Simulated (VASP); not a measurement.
Runs of VASP 6.6.1 on ZrS. The structure is that of space group Fm-3m (No. 225), or close to it. The cells are those of the table. 

| fixed moment (μB) | cell | pressure (GPa) | moment (μB) |
| --- | --- | --- | --- |
| 1.0 | a = 3.518 Å, angles 60.0°, 2 atoms | 21.5 | 1.00 |
| 0.2 | a = 3.518 Å, angles 60.0°, 2 atoms | 18.5 | 0.20 |
| 0.8 | a = 3.787 Å, angles 60.0°, 2 atoms | (b) | 0.80 |
| 0.6 | a = 3.518 Å, angles 60.0°, 2 atoms | 19.5 | 0.60 |
| 0.8 | a = 3.736 Å, angles 60.0°, 2 atoms | (a) | 0.80 |

Alike in all rows: task single point; level LDA; potentials or basis VASP PAW LDA potentials, release 64 (Zr_sv, S); spin collinear; k mesh 16 × 16 × 16; cutoff (eV) 520; smearing gaussian 0.15 eV.

Q: Fill in the values left out.

A: (a) -9.5; (b) -13.4.

Caveats: the total moment is fixed, so each spin has its own Fermi level and the state may be an excited one; the cell stands under pressure (at least some runs); the cell stands under tension (at least some runs).

Timing: 5 timed runs behind this (LDA single point; inputs of 2 atoms) took 74 s to 5.1 min of wall time each (median 79 s), on one MPI rank of various AMD EPYC and Intel Xeon processors. Launch command: `mpirun -np 1 vasp_std > vasp.out`. The hosts were shared with other jobs.
